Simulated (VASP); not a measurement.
Wanted: the native input for a VASP 6.6.1 run.

```
Task                   : single point
Functional             : PBE
Potentials or basis    : VASP PAW PBE potentials, release 64 (Ga_d, Sn_d, Te)
Cutoff                 : 520 eV
k mesh                 : 4 × 4 × 4
Occupations            : gaussian, width 0.1 eV
Spin                   : no spin polarisation
Dipole correction      : no
Further INCAR settings : ALGO = Fast; EDIFF = 1e-06; NBANDS = 34
```

The structure of Ga2SnTe2 lies in POSCAR:

```
Ga2SnTe2
1.0
    4.1303291316      0.0000000000      0.0000000000
    0.0000000000      4.1303291316      0.0000000000
    0.0000000000      0.0000000000      8.0142803852
Ga Sn Te
2 1 2
Direct
    0.0000000000      0.5000000000      0.5000000000
    0.5000000000      0.0000000000      0.5000000000
    0.0000000000      0.0000000000      0.0000000000
    0.5000000000      0.5000000000      0.2147816700
    0.5000000000      0.5000000000      0.7852183300
```

The cell was generated, and may not be a known phase.

One way to write it, as run:

INCAR

```
SYSTEM = Ga2SnTe2
  ALGO = Fast
  EDIFF = 1E-6
  ENCUT = 520
  GGA = PE
  ISIF = 2
  ISMEAR = 0
  LASPH = .TRUE.
  LCHARG = .TRUE.
  LELF = .TRUE.
  LREAL = .FALSE.
  LVHAR = .TRUE.
  LWAVE = .FALSE.
  NBANDS = 34
  NELM = 80
  PREC = Accurate
  SIGMA = 0.1
```

KPOINTS

```
k-points
0
G
  4 4 4
  0 0 0
```

Potentials or basis: VASP PAW PBE potentials, release 64 (Ga_d, Sn_d, Te).

Launch:

```console
$ cat potpaw_PBE.64/Ga_d/POTCAR potpaw_PBE.64/Sn_d/POTCAR potpaw_PBE.64/Te/POTCAR > POTCAR
$ mpirun -np 1 vasp_std > vasp.out
```

It gave:

* Pressure: 0.0 GPa
* Band gap on the k mesh: zero (bands 26 and 27 overlap by 2.19 eV)

Caveat: the k points lie up to 0.38 Å⁻¹ apart, too coarse for converged energies and pressures of a metal; spin-orbit coupling is left out, which moves the levels of the heavy elements.

Wall time 37 s on 1 thread of Intel(R) Xeon(R) 6975P-C (Granite Rapids), on a shared host, peak memory 0.28 GiB.
